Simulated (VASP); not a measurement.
# TaAs (P4/nmm) in VASP: a series of runs

Runs on TaAs. Level: PBE. Tasks: relaxation of cell and atoms, single point.

Everything below comes from runs of VASP 6.6.1. Logs are shortened: lines on timing, memory, paths and dates and some standing lists are left out, and cuts for length are marked.

## 1. The cell of the first run

Symmetry: P4/nmm, No. 129, tetragonal system. The conventional cell has a = 4.414 Å, b = 4.414 Å, c = 6.242 Å, α = 90.00°, β = 90.00°, γ = 90.00°. Within 3.6 Å of Ta (site symmetry -4m2) lie 4 As at 2.70 Å and 4 Ta at 3.12 Å. Within 3.6 Å of As (site symmetry 4mm) lie 4 Ta at 2.70 Å.

## 2. Relaxation of cell and atoms, PBE (atoms taken out)

INCAR reads:

```
  PREC = Accurate
  ENCUT = 600
  EDIFF = 1E-7
  ISMEAR = 0
  SIGMA = 0.1
  LREAL = False
  LASPH = True
  NELM = 80
  ALGO = Normal
  ISIF = 3
  LWAVE = False
  LCHARG = False
  GGA = PE
  IBRION = 2
  NSW = 90
  EDIFFG = -0.04
```

KPOINTS reads:

```
Automatic mesh
0
Gamma
  4 4 4
```

POSCAR reads:

```
TaAs
1.0
    4.4139805200      0.0000000000      0.0000000000
    0.0000000000      4.4139805200      0.0000000000
    0.0000000000      0.0000000000      6.2423111100
Ta As
2 2
Direct
    0.0000000000      0.0000000000      0.0000000000
    0.5000000000      0.5000000000      0.0000000000
    0.5000000000      0.0000000000      0.7500000000
    0.0000000000      0.5000000000      0.2500000000
```

Potentials or basis: VASP PAW PBE potentials, release 64 (Ta_pv, As).

Started as:

```console
> cat potpaw_PBE.64/Ta_pv/POTCAR potpaw_PBE.64/As/POTCAR > POTCAR
> mpirun -np 1 vasp_std > vasp.out
```

OUTCAR:

```text
PREC = Accurate
   ENCUT = 600
   EDIFF = 1E-7
   ISMEAR = 0
   LREAL = False
   LASPH = True
   NELM = 80
   ISIF = 3
   GGA = PE
   IBRION = 2
   NSW = 90
   EDIFFG = -0.04

 ion  position               nearest neighbor table
   1  0.000  0.000  0.000-   3 2.70   4 2.70   4 2.70   3 2.70   2 3.12   2 3.12   2 3.12   2 3.12

   2  0.500  0.500  0.000-   3 2.70   4 2.70   3 2.70   4 2.70   1 3.12   1 3.12   1 3.12   1 3.12

   3  0.500  0.000  0.750-   1 2.70   2 2.70   2 2.70   1 2.70
   4  0.000  0.500  0.250-   1 2.70   2 2.70   1 2.70   2 2.70

  LATTYP: Found a simple tetragonal cell.
 ALAT       =     4.4139805200
 C/A-ratio  =     1.4142135611

  Lattice vectors:

 A1 = (   4.4139805200,   0.0000000000,   0.0000000000)
 A2 = (   0.0000000000,   4.4139805200,   0.0000000000)
 A3 = (   0.0000000000,   0.0000000000,   6.2423111100)

Analysis of symmetry for initial positions (statically):
=====================================================================
 Subroutine PRICEL returns:
 Original cell was already a primitive cell.

 Routine SETGRP: Setting up the symmetry group for a
 simple tetragonal supercell.

 Subroutine GETGRP returns: Found 16 space group operations
 (whereof  8 operations were pure point group operations)
 out of a pool of 16 trial point group operations.

The static configuration has the point symmetry D_2d.
 The point group associated with its full space group is D_4h.

Analysis of symmetry for dynamics (positions and initial velocities):
=====================================================================
 Subroutine PRICEL returns:
 Original cell was already a primitive cell.

 Routine SETGRP: Setting up the symmetry group for a
 simple tetragonal supercell.

 Subroutine GETGRP returns: Found 16 space group operations
 (whereof  8 operations were pure point group operations)
 out of a pool of 16 trial point group operations.

The dynamic configuration has the point symmetry D_2d.
 The point group associated with its full space group is D_4h.

 Subroutine INISYM returns: Found 16 space group operations
 (whereof  8 operations are pure point group operations),
 and found     1 'primitive' translations

----------------------------------------------------------------------------------------

                                     Primitive cell

  volume of cell :     121.6203

  direct lattice vectors                    reciprocal lattice vectors
     4.413980520  0.000000000  0.000000000     0.226552880  0.000000000  0.000000000
     0.000000000  4.413980520  0.000000000     0.000000000  0.226552880  0.000000000
     0.000000000  0.000000000  6.242311110     0.000000000  0.000000000  0.160197078

  length of vectors
     4.413980520  4.413980520  6.242311110     0.226552880  0.226552880  0.160197078

  position of ions in fractional coordinates (direct lattice)
     0.000000000  0.000000000  0.000000000
     0.500000000  0.500000000  0.000000000
     0.500000000  0.000000000  0.750000000
     0.000000000  0.500000000  0.250000000

  ion indices of the primitive-cell ions
   primitive index   ion index
                 1           1
                 2           2
                 3           3
                 4           4

----------------------------------------------------------------------------------------

 KPOINTS: Automatic mesh

Automatic generation of k-mesh.
 Grid dimensions read from file:
 generate k-points for:    4    4    4

 Generating k-lattice:

  Cartesian coordinates                     Fractional coordinates (reciprocal lattice)
     0.056638220  0.000000000  0.000000000     0.250000000  0.000000000  0.000000000
     0.000000000  0.056638220  0.000000000     0.000000000  0.250000000  0.000000000
     0.000000000  0.000000000  0.040049270     0.000000000  0.000000000  0.250000000

  Length of vectors
     0.056638220  0.056638220  0.040049270

  Shift w.r.t. Gamma in fractional coordinates (k-lattice)
     0.000000000  0.000000000  0.000000000

 Subroutine IBZKPT returns following result:
 ===========================================

 Found     18 irreducible k-points:

 Following reciprocal coordinates:
            Coordinates               Weight
  0.000000  0.000000  0.000000      1.000000
  0.250000  0.000000  0.000000      4.000000
  0.500000  0.000000  0.000000      2.000000
  0.250000  0.250000  0.000000      4.000000
  0.500000  0.250000  0.000000      4.000000
  0.500000  0.500000  0.000000      1.000000
[... 10 lines left out ...]
  0.500000  0.250000  0.500000      4.000000
  0.500000  0.500000  0.500000      1.000000
   k-points           NKPTS =     18   k-points in BZ     NKDIM =     18   number of bands    NBANDS=     20
   number of dos      NEDOS =    301   number of ions     NIONS =      4
   total plane-waves  NPLWV =  64800
   dimension x,y,z NGX =    36 NGY =   36 NGZ =   50
   dimension x,y,z NGXF=    72 NGYF=   72 NGZF=  100
   ions per type =               2   2
   NGX,Y,Z   is equivalent  to a cutoff of  13.56, 13.56, 13.32 a.u.
   NGXF,Y,Z  is equivalent  to a cutoff of  27.12, 27.12, 26.63 a.u.
 SYSTEM =  unknown system
   PREC   = accura    normal or accurate (medium, high low for compatibility)
   ISTART =      0    job   : 0-new  1-cont  2-samecut
   ICHARG =      2    charge: 1-file 2-atom 10-const
   ISPIN  =      1    spin polarized calculation?
   LNONCOLLINEAR =      F non collinear calculations
   LSORBIT =      F    spin-orbit coupling
   LASPH  =      T    aspherical Exc in radial PAW
   ENCUT  =  600.0 eV  44.10 Ry    6.64 a.u.   8.82  8.82 12.47*2*pi/ulx,y,z
   NELM   =     80;   NELMIN=  2; NELMDL= -5     # of ELM steps
   EDIFF  = 0.1E-06   stopping-criterion for ELM
   LREAL  =      F    real-space projection
   EDIFFG = -.4E-01   stopping-criterion for IOM
   NSW    =     90    number of steps for IOM
   IBRION =      2    ionic relax: 0-MD 1-quasi-New 2-CG
   NFREE  =      1    steps in history (QN), initial steepest desc. (CG)
   ISIF   =      3    stress and relaxation
   ISYM   =      2    0-nonsym 1-usesym 2-fastsym
   POTIM  = 0.5000    time-step for ionic-motion
   TEBEG  =    0.0;   TEEND  =   0.0 temperature during run
   PSTRESS=    0.0 pullay stress
   NELECT =      32.0000    total number of electrons
   NUPDOWN=      -1.0000    fix difference up-down
   EMIN   =  10.00;   EMAX   =-10.00  energy-range for DOS
   EFERMI =   0.00;   METHOD = LEGACY
   ISMEAR =     0;   SIGMA  =   0.10  broadening in eV -4-tet -1-fermi 0-gaus
   EFERMI_NEDOS =   21; number of points for ismear=-14 and -15
   IALGO  =     38    algorithm
   IMIX   =      4    mixing-type and parameters
     AMIX     =   0.40;   BMIX     =  1.00
     AMIX_MAG =   1.60;   BMIX_MAG =  1.00
  volume/ion in A,a.u.               =      30.41       205.18
  Fermi-wavevector in a.u.,A,eV,Ry     =   1.049034  1.982386 14.972825  1.100472
  Thomas-Fermi vector in A             =   2.183980
   LORBIT       =      0    0 simple, 1 ext, 2 COOP (PROOUT), +10 PAW based schemes
   GGA     = PE    functional components
   LHFCALC =     F    Hartree Fock is set to
   AEXX    =    0.0000 exact exchange contribution
   IVDW    =     0    specifies the selected vdW correction
   LEPSILON=     F    determine dielectric tensor
   LRPA    =     F    only Hartree local field effects (RPA)
 conjugate gradient relaxation of ions
 non-spin polarized calculation
 Gauss-broadening in eV      SIGMA  =   0.10
  energy-cutoff  :      600.00
  volume of cell :      121.62
 maximum number of plane-waves:      4129
 NGX is ok and might be reduce to    36

--------------------------------------- Ionic step        1  -------------------------------------------

 number of electron      31.9999999 magnetization

 Free energy of the ion-electron system (eV)
  ---------------------------------------------------
  ext. energy  EPLUGINS =         0.00000000
  ---------------------------------------------------
  free energy    TOTEN  =       -31.92581387 eV

  energy without entropy =      -31.89307542  energy(sigma->0) =      -31.90944464

------------------------ aborting loop because EDIFF is reached ----------------------------------------

  FORCE on cell =-STRESS in cart. coord.  units (eV):
  Direction    XX          YY          ZZ          XY          YZ          ZX
  --------------------------------------------------------------------------------------
  -------------------------------------------------------------------------------------
  Total       -8.3798321     -8.3798321     -4.2660958      0.0000000      0.0000000      0.0000000
  in kB     -110.3925246   -110.3925246    -56.1998231      0.0000000      0.0000000      0.0000000
  external PRESSURE =     -92.3282908 kB  Pullay stress =       0.0000000 kB
[... 95 lines left out ...]
  FREE ENERGIE OF THE ION-ELECTRON SYSTEM (eV)
  ---------------------------------------------------
  free  energy   TOTEN  =       -32.3876086882 eV

  energy  without entropy=      -32.3563396747  energy(sigma->0) =      -32.37197418

[... ionic steps 4 to 9 ...]

--------------------------------------- Ionic step       10  -------------------------------------------

 number of electron      31.9999997 magnetization

------------------------ aborting loop because EDIFF is reached ----------------------------------------

  FORCE on cell =-STRESS in cart. coord.  units (eV):
  Direction    XX          YY          ZZ          XY          YZ          ZX
  --------------------------------------------------------------------------------------
  -------------------------------------------------------------------------------------
  Total       -0.1842757     -0.1842757     -0.2136826      0.0000000      0.0000000      0.0000000
  in kB       -2.7416659     -2.7416659     -3.1791834      0.0000000      0.0000000      0.0000000
  external PRESSURE =      -2.8875051 kB  Pullay stress =       0.0000000 kB
[... 61 lines left out ...]
  energy  without entropy=      -32.3876269123  energy(sigma->0) =      -32.40088330

--------------------------------------- Ionic step       12  -------------------------------------------

 number of electron      31.9999997 magnetization

 Free energy of the ion-electron system (eV)
  ---------------------------------------------------
  ext. energy  EPLUGINS =         0.00000000
  ---------------------------------------------------
  free energy    TOTEN  =       -32.41649715 eV

  energy without entropy =      -32.38855357  energy(sigma->0) =      -32.40252536

 E-fermi :   2.6777     XC(G=0):  -9.3269

 val. band max:        2.6673374979   @ k =   0.2500   0.2500   0.5000
 cond. band min:       2.7353056745   @ k =   0.5000   0.0000   0.5000
 fundamental gap:      0.0679681766
 Fermi energy:         2.6776556846

 k-point     1 :       0.0000    0.0000    0.0000
  band No.  band energies     occupation
      1     -32.1656      2.00000
      2     -32.1656      2.00000
      3     -32.1479      2.00000
      4     -31.9916      2.00000
      5     -31.5974      2.00000
      6     -31.5974      2.00000
[... 12 lines left out ...]
     19       4.6816      0.00000
[... 421 lines left out ...]
  FREE ENERGIE OF THE ION-ELECTRON SYSTEM (eV)
  ---------------------------------------------------
  free  energy   TOTEN  =       -32.4164971546 eV

  energy  without entropy=      -32.3885535728  energy(sigma->0) =      -32.40252536

 reached required accuracy - stopping structural energy minimisation
```

It took 8.3 min on 1 thread of AMD EPYC 7R13 (Zen 3), shared host; peak memory 0.24 GiB.

What came out:

- Free energy: -32.4165 eV
- Relaxed volume: 26.83 Å³/atom
- Relaxed cell: a = 4.141 Å, b = 4.141 Å, c = 6.258 Å, α = 90.00°, β = 90.00°, γ = 90.00°
- Space group after relaxing (to 0.1 Å): P4/nmm (No. 129)
- Energy gained by relaxing: 122.7 meV/atom
- Ionic steps: 12
- Pressure after relaxing: 0.0 GPa
- Largest force after relaxing: 0.028 eV/Å
- Band gap on the k mesh: zero (bands 16 and 17 overlap by 1.68 eV)

Forces on the atoms (eV/Å):
```
Ta   0.000  0.000  0.000
Ta   0.000  0.000  0.000
As   0.000  0.000 -0.028
As   0.000  0.000  0.028
```

Step by step:
```csv
step,energy change (eV),largest force (eV/Å),pressure (GPa),volume (Å³)
1,0.0000,1.2530,-9.23,121.62
2,0.7883,3.8868,24.94,93.22
3,-0.4618,0.1749,-0.58,109.66
4,-0.4629,0.2418,-0.16,109.23
5,-0.4629,0.2795,0.08,108.99
6,-0.4717,0.2250,0.05,108.76
7,-0.4881,0.0845,-0.12,108.02
8,-0.4401,0.5682,-0.63,106.42
9,-0.4898,0.0317,-0.24,107.86
10,-0.4904,0.0131,-0.29,107.69
11,-0.4883,0.1444,0.82,106.36
12,-0.4907,0.0285,0.00,107.33
```

Final structure:
```yaml
crystal:
  lattice:
    - [4.14148, 0.00000, 0.00000]
    - [0.00000, 4.14148, 0.00000]
    - [0.00000, 0.00000, 6.25781]
  atoms:
    - { symbol: Ta, position: [0.00000, 0.00000, 0.00000] }
    - { symbol: Ta, position: [0.50000, 0.50000, 0.00000] }
    - { symbol: As, position: [0.50000, 0.00000, 0.74395] }
    - { symbol: As, position: [0.00000, 0.50000, 0.25605] }
```

Caveat: the cell differs from its parent crystal (atoms taken out); spin-orbit coupling is left out, which moves the levels of the heavy elements; this functional lacks dispersion, which binds layers or chains, so the pressure and a relaxed spacing across them are unreliable.

(Continued in part 2 of 2.)

The gap in the log of VASP goes by the Fermi energy; the results here count the filled bands.